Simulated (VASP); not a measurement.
# VN2 (I4/mcm) in VASP: notebook

Runs on VN2. Level: PBE. Tasks: single point.

Everything below comes from runs of VASP 6.6.1. Logs are shortened: lines on timing, memory, paths and dates and some standing lists are left out, and cuts for length are marked.

### 1 The cell of the first run

Symmetry: I4/mcm, No. 140, tetragonal system. Conventional cell: a = 4.226 Å, b = 4.226 Å, c = 4.851 Å, α = 90.00°, β = 90.00°, γ = 90.00°. Within 3.0 Å of V (site symmetry 422) lie 16 N at 2.09 to 2.91 Å and 6 V at 2.43 to 2.99 Å. N (site symmetry m2m) has 1 N at 1.37 Å within 1.8 Å.

### 2 Single point, PBE (7.22 Å³/atom)

Input file INCAR:

```
SYSTEM = VN2
  ALGO = Normal
  EDIFF = 1E-6
  ENCUT = 520
  GGA = PE
  ISIF = 2
  ISMEAR = 0
  LASPH = .TRUE.
  LCHARG = .FALSE.
  LREAL = .FALSE.
  LWAVE = .FALSE.
  NBANDS = 32
  NELM = 80
  PREC = Accurate
  SIGMA = 0.1
```

Input file KPOINTS:

```
k-points
0
G
  12 12 12
  0 0 0
```

Input file POSCAR:

```
VN2
1.0
   -2.1127920460      2.1127920460      2.4256991001
    2.1127920460     -2.1127920460      2.4256991001
    2.1127920460      2.1127920460     -2.4256991001
V N
2 4
Direct
    0.2500000000      0.2500000000      0.0000000000
    0.7500000000      0.7500000000      0.0000000000
    0.1150134422      0.6150134422      0.7300268843
    0.6150134422      0.8849865578      0.5000000000
    0.8849865578      0.3849865578      0.2699731157
    0.3849865578      0.1150134422      0.5000000000
```

Potentials or basis: VASP PAW PBE potentials, release 64 (V_sv, N).

Command:

```bash
> cat potpaw_PBE.64/V_sv/POTCAR potpaw_PBE.64/N/POTCAR > POTCAR
> mpirun -np 1 vasp_std > vasp.out
```

OUTCAR:

```text
SYSTEM = VN2
   EDIFF = 1E-6
   ENCUT = 520
   GGA = PE
   ISIF = 2
   ISMEAR = 0
   LASPH = .TRUE.
   LREAL = .FALSE.
   NELM = 80
   PREC = Accurate

 ion  position               nearest neighbor table
   1  0.250  0.250  0.000-   5 2.09   3 2.09   6 2.09   6 2.09   4 2.09   4 2.09   3 2.09   5 2.09
                             2 2.43   2 2.43
   2  0.750  0.750  0.000-   5 2.09   3 2.09   4 2.09   4 2.09   6 2.09   6 2.09   5 2.09   3 2.09
                             1 2.43   1 2.43
   3  0.115  0.615  0.730-   5 1.37   1 2.09   2 2.09   2 2.09   1 2.09
   4  0.615  0.885  0.500-   6 1.37   2 2.09   1 2.09   2 2.09   1 2.09
   5  0.885  0.385  0.270-   3 1.37   2 2.09   1 2.09   2 2.09   1 2.09
   6  0.385  0.115  0.500-   4 1.37   1 2.09   2 2.09   1 2.09   2 2.09

  LATTYP: Found a body centered tetragonal cell.
 ALAT       =     4.2255840920
 C/A-ratio  =     1.1481012079

  Lattice vectors:

 A1 = (  -2.1127920460,   2.1127920460,   2.4256991001)
 A2 = (   2.1127920460,  -2.1127920460,   2.4256991001)
 A3 = (   2.1127920460,   2.1127920460,  -2.4256991001)

Analysis of symmetry for initial positions (statically):
=====================================================================
 Subroutine PRICEL returns:
 Original cell was already a primitive cell.

 Routine SETGRP: Setting up the symmetry group for a
 body centered tetragonal supercell.

 Subroutine GETGRP returns: Found 16 space group operations
 (whereof  8 operations were pure point group operations)
 out of a pool of 16 trial point group operations.

The static configuration has the point symmetry C_4h.
 The point group associated with its full space group is D_4h.

Analysis of symmetry for dynamics (positions and initial velocities):
=====================================================================
 Subroutine PRICEL returns:
 Original cell was already a primitive cell.

 Routine SETGRP: Setting up the symmetry group for a
 body centered tetragonal supercell.

 Subroutine GETGRP returns: Found 16 space group operations
 (whereof  8 operations were pure point group operations)
 out of a pool of 16 trial point group operations.

The dynamic configuration has the point symmetry C_4h.
 The point group associated with its full space group is D_4h.

 Subroutine INISYM returns: Found 16 space group operations
 (whereof  8 operations are pure point group operations),
 and found     1 'primitive' translations

----------------------------------------------------------------------------------------

                                     Primitive cell

  volume of cell :      43.3122
[... 97 lines left out ...]
   EDIFF  = 0.1E-05   stopping-criterion for ELM
   LREAL  =      F    real-space projection
   EDIFFG = 0.1E-04   stopping-criterion for IOM
   NSW    =      0    number of steps for IOM
   IBRION =     -1    ionic relax: 0-MD 1-quasi-New 2-CG
   NFREE  =      0    steps in history (QN), initial steepest desc. (CG)
   ISIF   =      2    stress and relaxation
   ISYM   =      2    0-nonsym 1-usesym 2-fastsym
   POTIM  = 0.5000    time-step for ionic-motion
   TEBEG  =    0.0;   TEEND  =   0.0 temperature during run
   PSTRESS=    0.0 pullay stress
   NELECT =      46.0000    total number of electrons
   NUPDOWN=      -1.0000    fix difference up-down
   EMIN   =  10.00;   EMAX   =-10.00  energy-range for DOS
   EFERMI =   0.00;   METHOD = LEGACY
   ISMEAR =     0;   SIGMA  =   0.10  broadening in eV -4-tet -1-fermi 0-gaus
   EFERMI_NEDOS =   21; number of points for ismear=-14 and -15
   IALGO  =     38    algorithm
   IMIX   =      4    mixing-type and parameters
     AMIX     =   0.40;   BMIX     =  1.00
     AMIX_MAG =   1.60;   BMIX_MAG =  1.00
  volume/ion in A,a.u.               =       7.22        48.71
  Fermi-wavevector in a.u.,A,eV,Ry     =   1.670285  3.156381 37.958250  2.789853
  Thomas-Fermi vector in A             =   2.755810
   LORBIT       =      0    0 simple, 1 ext, 2 COOP (PROOUT), +10 PAW based schemes
   GGA     = PE    functional components
   LHFCALC =     F    Hartree Fock is set to
   AEXX    =    0.0000 exact exchange contribution
   IVDW    =     0    specifies the selected vdW correction
   LEPSILON=     F    determine dielectric tensor
   LRPA    =     F    only Hartree local field effects (RPA)
 non-spin polarized calculation
 Gauss-broadening in eV      SIGMA  =   0.10
  energy-cutoff  :      520.00
  volume of cell :       43.31
 maximum number of plane-waves:      1189
 NGX is ok and might be reduce to    30
   NGX = 15   NGY = 15   NGZ = 15

 number of electron      45.9999993 magnetization

 Free energy of the ion-electron system (eV)
  ---------------------------------------------------
  ext. energy  EPLUGINS =         0.00000000
  ---------------------------------------------------
  free energy    TOTEN  =       -53.15734133 eV

  energy without entropy =      -53.14638104  energy(sigma->0) =      -53.15186118

 E-fermi :  12.4863     XC(G=0): -14.0324

 val. band max:       12.4846643177   @ k =  -0.2500  -0.4167   0.1667
 cond. band min:      12.4870231728   @ k =   0.5000   0.5000   0.5000
 fundamental gap:      0.0023588551
 Fermi energy:        12.4862837865

 k-point     1 :       0.0000    0.0000    0.0000
  band No.  band energies     occupation
      1     -53.1720      2.00000
      2     -52.9563      2.00000
      3     -27.3714      2.00000
      4     -27.0248      2.00000
      5     -27.0248      2.00000
      6     -27.0219      2.00000
[... 829 lines left out ...]
     31      15.7063      0.00000
     32      16.4675      0.00000

 [... further k-points ...]
[... 5 lines left out ...]
  --------------------------------------------------------------------------------------
  -------------------------------------------------------------------------------------
  Total        6.2211620      6.2211620      6.1758703      0.0000000      0.0000000     -0.0000000
  in kB      230.1291669    230.1291669    228.4537690      0.0000000      0.0000000     -0.0000000
  external PRESSURE =     229.5707009 kB  Pullay stress =       0.0000000 kB

 VOLUME and BASIS-vectors are now :
 -----------------------------------------------------------------------------
  energy-cutoff  :      520.00
  volume of cell :       43.31
      direct lattice vectors                 reciprocal lattice vectors
    -2.112792046  2.112792046  2.425699100     0.000000000  0.236653674  0.206126143
     2.112792046 -2.112792046  2.425699100     0.236653674  0.000000000  0.206126143
     2.112792046  2.112792046 -2.425699100     0.236653674  0.236653674  0.000000000

 POSITION                                       TOTAL-FORCE (eV/Angst)
 -----------------------------------------------------------------------------------
      0.00000      0.00000      1.21285         0.000000     -0.000000     -0.000000
      0.00000      0.00000      3.63855         0.000000     -0.000000     -0.000000
      2.59879      0.48600      0.00000         0.027920      0.027920     -0.000000
      1.62679      0.48600      2.42570        -0.027920      0.027920     -0.000000
     -0.48600      1.62679      2.42570        -0.027920     -0.027920      0.000000
      0.48600      1.62679      0.00000         0.027920     -0.027920      0.000000
 -----------------------------------------------------------------------------------
    total drift:                                0.000000     -0.000000      0.000000

  FREE ENERGIE OF THE ION-ELECTRON SYSTEM (eV)
  ---------------------------------------------------
  free  energy   TOTEN  =       -53.1573413302 eV

  energy  without entropy=      -53.1463810396  energy(sigma->0) =      -53.15186118
```

OSZICAR:

```text
N       E                     dE             d eps       ncg     rms          rms(c)
DAV:   1     0.581782032464E+03    0.58178E+03   -0.26390E+04 10448   0.165E+03
DAV:   2    -0.221376050010E+02   -0.60392E+03   -0.56043E+03 11624   0.520E+02
DAV:   3    -0.641909058307E+02   -0.42053E+02   -0.41012E+02 11456   0.146E+02
DAV:   4    -0.651295708174E+02   -0.93866E+00   -0.93259E+00 13456   0.204E+01
DAV:   5    -0.651448987369E+02   -0.15328E-01   -0.15321E-01 11696   0.239E+00    0.465E+01
DAV:   6    -0.589873446674E+02    0.61576E+01   -0.74434E+01 12472   0.768E+01    0.236E+01
DAV:   7    -0.540939713575E+02    0.48934E+01   -0.32334E+01 11472   0.623E+01    0.195E+01
DAV:   8    -0.531468230551E+02    0.94715E+00   -0.31038E+00 10920   0.176E+01    0.350E+00
DAV:   9    -0.531639013149E+02   -0.17078E-01   -0.20664E-01 12808   0.319E+00    0.101E+00
DAV:  10    -0.531576183033E+02    0.62830E-02   -0.19844E-02 10704   0.146E+00    0.393E-01
DAV:  11    -0.531575115562E+02    0.10675E-03   -0.16730E-03 12240   0.285E-01    0.224E-01
DAV:  12    -0.531574113681E+02    0.10019E-03   -0.87612E-04 11680   0.326E-01    0.847E-02
DAV:  13    -0.531573427306E+02    0.68637E-04   -0.15357E-04 10952   0.146E-01    0.121E-02
DAV:  14    -0.531573418184E+02    0.91213E-06   -0.12330E-05  9712   0.255E-02    0.572E-03
DAV:  15    -0.531573413302E+02    0.48822E-06   -0.14317E-06  5888   0.108E-02
   1 F= -.53157341E+02 E0= -.53151861E+02  d E =-.109603E-01
```

Run time: 2.4 min. Hardware: 1 thread of Intel Xeon Platinum 8488C (Sapphire Rapids), shared host; peak memory 0.29 GiB.

Results:

```yaml
Free_energy: -53.1573 eV
Pressure: 23.0 GPa
Largest_force: 0.039 eV/Å
Band_gap_on_the_k_mesh: zero (bands 23 and 24 overlap by 0.42 eV)
```

Forces on the atoms (eV/Å):
```
V    0.000  0.000  0.000
V    0.000  0.000  0.000
N    0.028  0.028  0.000
N   -0.028  0.028  0.000
N   -0.028 -0.028  0.000
N    0.028 -0.028  0.000
```

Stress tensor (GPa, compression positive):
```
23.01  0.00  0.00
 0.00 23.01  0.00
 0.00  0.00 22.85
```

Caveat: the cell stands under pressure; the run has no spin polarisation. With open d or f shells a metallic result of PBE can be an artefact of self-interaction; +U or a hybrid may open a gap.

[end of part 1 of 3]
